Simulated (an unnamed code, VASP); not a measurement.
## Two plane-wave programs on Cs2Ta

```xyz
6
Lattice="0.0000 4.7700 4.7700 4.7700 0.0000 4.7700 4.7700 4.7700 0.0000" Properties=species:S:1:pos:R:3 pbc="T T T"
Cs    5.9625    5.9625    5.9625
Cs    5.9625    3.5775    3.5775
Cs    3.5775    3.5775    5.9625
Cs    3.5775    5.9625    3.5775
Ta    0.0000    0.0000    0.0000
Ta    2.3850    2.3850    2.3850
```

Alike in both runs: task single point; functional PBE; k mesh 4 × 4 × 4; occupations gaussian, width 0.1 eV; no spin polarisation.

```csv
,VASP,unnamed code
version,VASP 6.6.1,unnamed code
potentials or method,"VASP PAW PBE potentials, release 64 (Cs_sv, Ta_pv)","scalar-relativistic, plane waves, PAW"
plane-wave cutoff (eV),520,420
valence electrons in the cell,58,62
```

VASP gave:

| Item | Value |
| --- | --- |
| gap on the k mesh at the Fermi level (eV) | none |
| pressure (GPa) | 1.5 |

Which values does the unnamed code return?

gap on the k mesh at the Fermi level (eV): none; pressure (GPa): 1.3.

A gap of «none» marks a metal or a gap that the smearing closes. VASP's potentials hold 58 valence electrons a cell and the unnamed code's 62, so a difference there can come from the potentials and not from the codes.

Neither program's run includes spin-orbit coupling.

Cost of the runs:

- unnamed code: 6.2 s of wall time on 1 thread of an Arm Neoverse V1, started by `dft run input.yaml --threads 1 --pin off --max-ram 2560MiB --backend cpu --events-out ev --progress --plain --runs-dir out`.

Each time is that of a single run on a shared host, so it is rough. A run may also have computed things that aren't shown. The unnamed code was a development build.
